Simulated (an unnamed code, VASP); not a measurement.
# One calculation of GaN, two programs

```xyz
2
Lattice="3.2005 0.0000 0.0000 -1.6002 2.7717 0.0000 0.0000 0.0000 21.3600" Properties=species:S:1:pos:R:3 pbc="T T T"
Ga    0.0000    1.8478   13.9430
N     0.0000    0.0000   13.9569
```

Alike in both runs: task single point; functional LDA; k mesh 12 × 12 × 1; occupations gaussian, width 0.04 eV; no spin polarisation.

|  | VASP | unnamed code |
| --- | --- | --- |
| version | VASP 6.6.1 | unnamed code |
| potentials or method | VASP PAW LDA potentials, release 64 (Ga_d, N), cutoff 520 eV | scalar-relativistic, plane waves, PAW |
| valence electrons in the cell | 18 | 18 |

The unnamed code gave:

```
gap on the k mesh at the Fermi level (eV) : 2.20
least direct gap on the mesh (eV)         : 2.53
rms of the force components (eV/Å)        : 0.035
```

Which values does VASP return?

gap on the k mesh at the Fermi level (eV): 2.21; least direct gap on the mesh (eV): 2.54; rms of the force components (eV/Å): 0.035.

The unnamed code warns that its potentials were made for another functional, while VASP's fit it. LDA's correlation is that of Perdew and Zunger in VASP and of Perdew and Wang (1992) in the unnamed code. Atom by atom the forces differ by 0.000 eV/Å (rms over components). The unnamed code's warnings: xc potential rough in thin density.

Time and hardware:

|  | VASP | unnamed code |
| --- | --- | --- |
| wall time | not given | 2.5 s |
| run on | 1 core | 2 threads |
| processor | AMD EPYC 7R13 | Intel Xeon Platinum 8488C (Sapphire Rapids) |
| launch command | `mpirun -np 1 vasp_std > vasp.out` | `dft run input.yaml --threads 2 --pin off --max-ram 5120MiB --backend cpu --events-out ev --progress --plain --runs-dir out` |

Each time is that of a single run on a host shared with other jobs, which can slow it. A time includes anything else that the run computed. The unnamed code was a development build.
